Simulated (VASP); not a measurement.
A run of VASP 6.6.1 is set up as follows.

The input POSCAR:

```
CdF2
1.0
    2.7109533989      2.7109533989      0.0000000000
   -2.7109533989      2.7109533989      0.0000000000
    0.0000000000      2.7109533989      2.7109533989
Cd F
1 2
Direct
    0.0000000000      0.0000000000      0.0000000000
    0.2500000000      0.7500000000      0.5000000000
    0.7500000000      0.2500000000      0.5000000000
```

File INCAR.step1:

```
SYSTEM = CdF2
PREC = Accurate
ENCUT = 770
ISMEAR = 0
SIGMA = 0.01
LREAL = .FALSE.
LASPH = .TRUE.
NELM = 120
NBANDS = 24
GGA = PE
ALGO = Normal
EDIFF = 1E-5
LWAVE = .TRUE.
LCHARG = .FALSE.
GGA_COMPAT = .FALSE.
```

Contents of INCAR.step2:

```
SYSTEM = CdF2
PREC = Accurate
ENCUT = 770
EDIFF = 1E-6
ISMEAR = 0
SIGMA = 0.01
LREAL = .FALSE.
LASPH = .TRUE.
NELM = 120
ALGO = Normal
ISIF = 2
LWAVE = .FALSE.
LCHARG = .FALSE.
METAGGA = R2SCAN
LMIXTAU = .TRUE.
NBANDS = 24
ISTART = 1
GGA_COMPAT = .FALSE.
```

KPOINTS

```
regular mesh
0
G
  8 8 8
  0 0 0
```

Potentials or basis: VASP PAW PBE potentials, release 64 (Cd_sv_GW, F).

Command:

```sh
$ cat potpaw_PBE.64/Cd_sv_GW/POTCAR potpaw_PBE.64/F/POTCAR > POTCAR
$ cp INCAR.step1 INCAR
$ mpirun -np 1 vasp_std > vasp.out
$ cp INCAR.step2 INCAR
$ mpirun -np 1 vasp_std > vasp.out
```

**Question.** Estimate the pressure.

**Answer.** -2.4 GPa.

**Question.** What does it give for the band gap on the k mesh?

**Answer.** 3.72 eV (least direct gap 4.26 eV).

Caveat: the PAW data sets were made with another functional, which shifts forces and pressure a little. A k mesh can miss the band edges.

The r2SCAN single point behind this (3 atoms in its input) took 2.8 min (wall time) on one MPI rank of Intel Xeon Platinum 8488C (Sapphire Rapids). The host was shared with other jobs.
